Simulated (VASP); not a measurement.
Wanted: the native input for a VASP 6.6.1 run.

| Property | Result |
| --- | --- |
| Task | single point |
| Functional | PBE |
| Potentials or basis | VASP PAW PBE potentials, release 64 (Zn, S) |
| Cutoff | 520 eV |
| k mesh | 6 × 6 × 4 |
| Occupations | gaussian, width 0.1 eV |
| Spin | no spin polarisation |
| Dipole correction | no |
| Further INCAR settings | ALGO = Normal; EDIFF = 1e-06; NBANDS = 19 |

The structure of ZnS2 lies in POSCAR:

```
ZnS2
1.0
    4.2362618700      0.0000000000      0.0000000000
   -2.1181309400      3.6687104000      0.0000000000
    0.0000000000      0.0000000000      4.0059214000
Zn S
1 2
Direct
    0.0000000000      0.0000000000      0.0000000000
    0.3333333300      0.6666666700      0.5000000000
    0.6666666700      0.3333333300      0.5000000000
```

The input as run:

INCAR

```
ALGO = Normal
EDIFF = 1E-6
ENCUT = 520
GGA = PE
ISIF = 2
ISMEAR = 0
LASPH = True
LCHARG = True
LELF = True
LREAL = False
LVHAR = True
LWAVE = False
NBANDS = 19
NELM = 80
PREC = Accurate
SIGMA = 0.1
```

KPOINTS

```
k-points
0
Gamma
  6 6 4
```

Potentials or basis: VASP PAW PBE potentials, release 64 (Zn, S).

Launch:

```bash
$ cat potpaw_PBE.64/Zn/POTCAR potpaw_PBE.64/S/POTCAR > POTCAR
$ mpirun -np 1 vasp_std > vasp.out
```

It gave:

```json
{
 "Pressure": "-2.7 GPa",
 "Band gap on the k mesh": "zero (band 12 reaches 4.07 eV, above the bottom of band 13 at 2.52 eV)"
}
```

Caveat: the k points lie up to 0.39 Å⁻¹ apart.

Run time: 26 s on 1 thread of AMD EPYC 7R43 64-Core Processor (Zen 3), with other jobs on the host, peak memory 0.15 GiB.
